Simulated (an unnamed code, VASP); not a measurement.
Y2CF2 in VASP and in the unnamed code

Contents of INCAR:

```
PREC     = Accurate       # precision mode
ENCUT    = 520            # plane-wave cutoff, eV
EDIFF    = 1E-7           # SCF threshold, eV
ISMEAR   = 0              # smearing method
SIGMA    = 0.05           # smearing width, eV
LREAL    = False          # projectors in reciprocal space
LASPH    = True           # aspherical terms in the spheres
NELM     = 120            # most SCF steps
ALGO     = Normal         # electronic algorithm
ISIF     = 2              # what is computed and relaxed
LWAVE    = False          # write WAVECAR
LCHARG   = False          # write CHGCAR
LDIPOL   = True         
IDIPOL   = 3            
DIPOL    = 0.5 0.5 0.500
GGA      = PE             # functional
IVDW     = 12             # dispersion correction
IBRION   = 2              # ionic algorithm
NSW      = 60             # ionic steps
EDIFFG   = -0.04          # ionic threshold
GGA_COMPAT= False        
NELMIN   = 4            
NELMDL   = -8
```

Contents of KPOINTS:

```
Automatic mesh
0
Gamma
  9 9 1
```

File POSCAR:

```
Y2CF2
1.0
    3.5537983442      0.0000000000      0.0000000000
   -1.7768991721      3.0776796460      0.0000000000
    0.0000000000      0.0000000000     25.0939285063
Y C F
2 1 2
Direct
    0.3333333333      0.6666666667      0.5546351235
    0.6666666667      0.3333333333      0.4453648507
    0.0000000000      0.0000000000      0.4999991015
    0.6666666667      0.3333333333      0.6014972308
    0.3333333333      0.6666666667      0.3985027692
```

Input for the unnamed code:

```yaml
crystal:
  lattice:
    - [3.5537983442, 0.0, 0.0]
    - [-1.7768991721, 3.077679646, 0.0]
    - [0.0, 0.0, 25.0939285063]
  atoms:
    - { symbol: "Y", position: [0.3333333333, 0.6666666667, 0.5546351235] }
    - { symbol: "Y", position: [0.6666666667, 0.3333333333, 0.4453648507] }
    - { symbol: C, position: [0.0, 0.0, 0.4999991015] }
    - { symbol: F, position: [0.6666666667, 0.3333333333, 0.6014972308] }
    - { symbol: F, position: [0.3333333333, 0.6666666667, 0.3985027692] }
basis:
  ecutwfc: 600.0
  fft_grid_basis: typed
kpoints:
  mp_grid: { grid: [9, 9, 1] }
hamiltonian:
  xc: pbe
  dispersion: d3bj
  pseudopotentials: { kind: paw }
scf:
  occupations: { method: gaussian, width: 0.05 }
output:
  forces: true
  eigenvalues: true
efield:
  axis: 3
  dipole_correction: true
  ramp_width: 0.04
relax:
  adjacent_minimum: "off"
  f_tol: 0.04
  max_steps: 40
```

Alike in both runs: task relaxation of the atoms; functional PBE; dispersion D3(BJ); k mesh 9 × 9 × 1; occupations gaussian, width 0.05 eV; no spin polarisation.

|  | VASP | unnamed code |
| --- | --- | --- |
| version | VASP 6.6.1 | unnamed code |
| potentials or method | VASP PAW PBE potentials, release 64 (Y_sv, C, F) | scalar-relativistic, plane waves, PAW |
| plane-wave cutoff (eV) | 520 | 600 |
| valence electrons in the cell | 40 | 40 |

VASP gave:

- gap on the k mesh at the Fermi level, each at its own relaxed structure (eV): 1.15

Q: Which values does the unnamed code return?

A: gap on the k mesh at the Fermi level, each at its own relaxed structure (eV): 1.16.

Noted on VASP's run: the relaxation stopped at its first step, so nothing moved.

Cost of the runs:

|  | VASP | unnamed code |
| --- | --- | --- |
| wall time | not given | 29 s |
| run on | 1 core | 1 thread |
| processor | AMD EPYC 7R13 | Arm Neoverse V2 |
| launch command | `mpirun -np 1 vasp_std > vasp.out` | `dft run input.yaml --threads 1 --pin off --max-ram 2211MiB --backend cpu --events-out ev --progress --plain --runs-dir out` |

Each run was timed once on a host shared with other jobs, which can slow it. The unnamed code's time covers its whole relaxation, of 2 steps. The unnamed code was a development build.
